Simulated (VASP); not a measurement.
Here is a VASP 6.6.1 calculation.

INCAR

```
ALGO = Normal
EDIFF = 1E-6
ENCUT = 500
GGA = PE
GGA_COMPAT = False
ISIF = 2
ISMEAR = 0
LASPH = True
LCHARG = True
LELF = True
LMAXMIX = 6
LREAL = False
LVHAR = True
LWAVE = False
NBANDS = 24
NELM = 200
PREC = Accurate
SIGMA = 0.1
```

KPOINTS

```
k-points
0
Gamma
  4 4 4
```

File POSCAR:

```
LaB6
1.0
    4.1708057400      0.0000000000      0.0000000000
    0.0000000000      4.1708057400      0.0000000000
    0.0000000000      0.0000000000      4.1708057400
La B
1 6
Direct
    0.0000000000      0.0000000000      0.0000000000
    0.2117000000      0.5000000000      0.5000000000
    0.7883000000      0.5000000000      0.5000000000
    0.5000000000      0.5000000000      0.2117000000
    0.5000000000      0.5000000000      0.7883000000
    0.5000000000      0.2117000000      0.5000000000
    0.5000000000      0.7883000000      0.5000000000
```

Potentials or basis: VASP PAW PBE potentials, release 64 (La, B).

Launch:

```sh
$ cat potpaw_PBE.64/La/POTCAR potpaw_PBE.64/B/POTCAR > POTCAR
$ mpirun -np 1 vasp_std > vasp.out
```

Q: What does it give for the band gap on the k mesh?

A: Zero (an odd number of electrons rules out a gap without spin polarisation).

Q: Predict the pressure.

A: 2.7 GPa.

Q: Estimate the largest force.

A: 2.913 eV/Å.

Forces on the atoms (eV/Å):
```
La   0.000  0.000  0.000
B   -2.913  0.000  0.000
B    2.913  0.000  0.000
B    0.000  0.000 -2.913
B    0.000  0.000  2.913
B    0.000 -2.913  0.000
B    0.000  2.913  0.000
```

Caveat: the k points lie up to 0.38 Å⁻¹ apart, too coarse for converged energies and pressures of a metal; spin-orbit coupling is left out, which moves the levels of the heavy elements; an odd number of electrons without spin polarisation forces a metal; a magnetic or distorted state may lie lower.

Timing: the PBE single point behind this (7 atoms in its input) took 54 s of wall time on one MPI rank of Intel Xeon (Emerald Rapids). The host was shared with other jobs.
